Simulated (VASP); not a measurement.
Input of a VASP 6.6.1 run:

File INCAR:

```
SYSTEM = Na3Zn4S6
ALGO = Normal ; EDIFF = 1E-6
ENCUT = 400 ; GGA = PS
GGA_COMPAT = .False. ; ISIF = 2
ISMEAR = -1 ; LASPH = .True.
LCHARG = .False. ; LREAL = .False.
LWAVE = .False. ; NBANDS = 64
NELECT = 106.0 ; NELM = 120
PREC = Accurate ; SIGMA = 0.05
```

Contents of KPOINTS:

```
k-points
0
Gamma
  2 1 2
  0 0 0
```

POSCAR

```
Na3Zn4S6
1.0
    7.0189630000      0.0000000000      0.0000000000
    0.0000000000      7.0695720000      0.0000000000
   -3.3138650000      0.0000000000      6.2136270000
Na Zn S
3 4 6
Direct
    0.0814674165      0.2820962853      0.8148541906
    0.3667925752      0.1093276934      0.5257315896
    0.6730674670      0.5944348540      0.0627169928
    0.7293993126      0.1615515055      1.0549394098
    0.3711215140      0.6113524270      0.5546358029
    0.2215366024      0.8687371739      0.0401214943
    0.7053224557      0.4010992462      0.4002976040
    0.6420176408      0.3381958625      0.7002995191
    0.3236309179      0.8243780529      0.7669755523
    0.5141511298      0.7522803361      0.3685448129
    0.4707261135      0.3238809931      0.0599327897
   -0.0734787213     -0.0916321384      0.0637791744
    0.0840441812      0.3927819110      0.4371038043
```

Potentials or basis: VASP PAW PBE potentials, release 64 (Na_pv, Zn, S).

The run is started by

```bash
$ cat potpaw_PBE.64/Na_pv/POTCAR potpaw_PBE.64/Zn/POTCAR potpaw_PBE.64/S/POTCAR > POTCAR
$ mpirun -np 1 vasp_std > vasp.out
```

Task: Estimate the largest force.

Result: 2.166 eV/Å.

Forces in eV/Å, atoms in the order of the input:
```
Na  -0.621 -0.124 -0.382
Na  -0.727 -1.336 -0.796
Na   1.115  1.800 -0.390
Zn   1.102 -0.666 -0.535
Zn  -0.424 -0.589 -0.008
Zn   1.322 -0.825  0.040
Zn  -0.236  0.363  1.137
S    1.620  1.385  0.387
S   -0.766  0.770  0.858
S    0.358  0.134 -0.596
S   -0.723 -1.331  0.932
S   -0.503  0.480  0.141
S   -1.516 -0.062 -0.786
```

Caveat: the k points lie up to 0.89 Å⁻¹ apart, too coarse for converged energies, forces and pressures; the cell carries a net charge on a neutralising background, which shifts energy and pressure; the PAW data sets were made with another functional, which shifts forces and pressure a little.

Time and hardware: the PBEsol single point behind this (13 atoms in its input) needed 79 s (wall time) on one MPI rank of Intel Xeon 8481C. The host was shared, so the time is rough.
